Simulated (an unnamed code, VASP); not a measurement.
## C41O: VASP beside the unnamed code

```
C O
1.0
     7.29465    0.00000    0.00000
    -3.33177    7.86203    0.00000
     0.00000    0.00000   23.58096
C O
41 1
Direct
  0.25009 0.16670 0.16963
  0.25009 0.66670 0.16963
  0.75009 0.16670 0.16963
  0.75009 0.66670 0.16963
  0.24991 0.33330 0.16963
  0.24991 0.83330 0.16963
  0.74991 0.33330 0.16963
  0.74991 0.83330 0.16963
  0.25009 0.41670 0.22189
  0.25009 0.91670 0.22189
  0.75009 0.41670 0.22189
  0.75009 0.91670 0.22189
  0.24991 0.08330 0.22189
  0.24991 0.58330 0.22189
  0.74991 0.08330 0.22189
  0.74991 0.58330 0.22189
  0.25001 0.16766 0.27414
  0.25001 0.66766 0.27414
  0.75001 0.16766 0.27414
  0.75001 0.66766 0.27414
  0.24999 0.33234 0.27414
  0.24999 0.83234 0.27414
  0.74999 0.33234 0.27414
  0.74999 0.83234 0.27414
  0.25006 0.41832 0.32662
  0.25006 0.91832 0.32662
  0.75006 0.41832 0.32662
  0.75006 0.91832 0.32662
  0.24994 0.08168 0.32662
  0.24994 0.58168 0.32662
  0.74994 0.08168 0.32662
  0.74994 0.58168 0.32662
  0.24988 0.17722 0.37450
  0.24988 0.67722 0.37450
  0.74988 0.17722 0.37450
  0.74988 0.67722 0.37450
  0.25012 0.32278 0.37450
  0.25012 0.82278 0.37450
  0.75012 0.32278 0.37450
  0.75012 0.82278 0.37450
  0.24988 0.30222 0.55048
  0.24988 0.30222 0.50172
```

Alike in both runs: task single point; functional PBE; dispersion D3(BJ); k mesh 4 × 4 × 1; occupations gaussian, width 0.05 eV; no spin polarisation.

|  | VASP | unnamed code |
| --- | --- | --- |
| version | VASP 6.6.1 | unnamed code |
| potentials or method | VASP PAW PBE potentials, release 64 (C, O) | scalar-relativistic, plane waves, PAW |
| plane-wave cutoff (eV) | 520 | 420 |
| valence electrons in the cell | 170 | 170 |

```tsv
	VASP	unnamed code	unnamed code less VASP
gap on the k mesh at the Fermi level (eV)	0.01	0.01	0.000
least direct gap on the mesh (eV)	0.03	0.03	+0.004
rms of the force components (eV/Å)	1.718	1.732	+0.0149
```

Noted on VASP's run: the standard files for N, O and F lose accuracy on very short bonds.

How long it took:

|  | VASP | unnamed code |
| --- | --- | --- |
| wall time | not given | 92 s |
| run on | 1 MPI rank | 4 threads |
| processor | AMD EPYC 7R13 (Zen 3) | Arm Neoverse N1 |
| GPUs | 1 NVIDIA H100 GPU | none |
| launch command | `mpirun -np 1 vasp_std > vasp.out` | `dft run input.yaml --threads 4 --pin off --max-ram 12288MiB --backend cpu --events-out ev --progress --plain --runs-dir out` |

Each time is that of a single run on a shared host, so it is rough. A run may also have computed things that aren't shown. The unnamed code was a development build.
